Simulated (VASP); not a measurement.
The system is PtSeS4.

```
Pt Se S
1.0
     3.54068    0.00000    0.00000
    -1.77034    3.06632    0.00000
     0.00000    0.00000   12.48260
Pt Se S
1 1 4
Direct
  0.00000 0.00000 0.50000
  0.00000 0.00000 0.00000
  0.66667 0.33333 0.59721
  0.66667 0.33333 0.11602
  0.33333 0.66667 0.88398
  0.33333 0.66667 0.40279
```

- Program: VASP 6.6.1
- Task: relaxation of shape and atoms at fixed volume
- Functional: PBE
- Potentials or basis: VASP PAW PBE potentials, release 64 (Pt, Se, S)
- Cutoff: 500 eV
- k mesh: 12 × 12 × 2
- Occupations: gaussian, width 0.02 eV
- Spin: no spin polarisation

At the start: pressure 2.7 GPa; volume 22.59 Å³/atom.

Q: How do energy, volume and symmetry change on relaxing?

A: Over 8 steps the energy falls by 4.9 meV/atom; space group P-3m1 (No. 164, to 0.1 Å) before and after.

Step by step:
```csv
step,energy change (eV),largest force (eV/Å),pressure (GPa),volume (Å³)
1,0.0000,0.3940,2.69,135.52
2,-0.0178,0.1627,1.71,135.52
3,-0.0244,0.1276,0.55,135.52
4,-0.0245,0.1041,0.65,135.52
5,-0.0280,0.0592,0.47,135.52
6,-0.0296,0.0162,0.23,135.52
7,-0.0296,0.0181,0.25,135.52
8,-0.0296,0.0026,0.24,135.52
```

Final structure:
```
Pt Se S
1.0
     3.57410    0.00000    0.00000
    -1.78705    3.09526    0.00000
     0.00000    0.00000   12.25026
Pt Se S
1 1 4
Direct
  0.00000 0.00000 0.50000
  0.00000 0.00000 0.00000
  0.66667 0.33333 0.59997
  0.66667 0.33333 0.11935
  0.33333 0.66667 0.88065
  0.33333 0.66667 0.40003
```

Caveat: this functional lacks dispersion, which binds layers or chains, so the pressure and a relaxed spacing across them are unreliable.

The PBE cell relaxation behind this (6 atoms in its input) took 13 min on one MPI rank of virtual AMD Turin. The command was `mpirun -np 1 vasp_std > vasp.out`. The host was shared, so the time is rough.
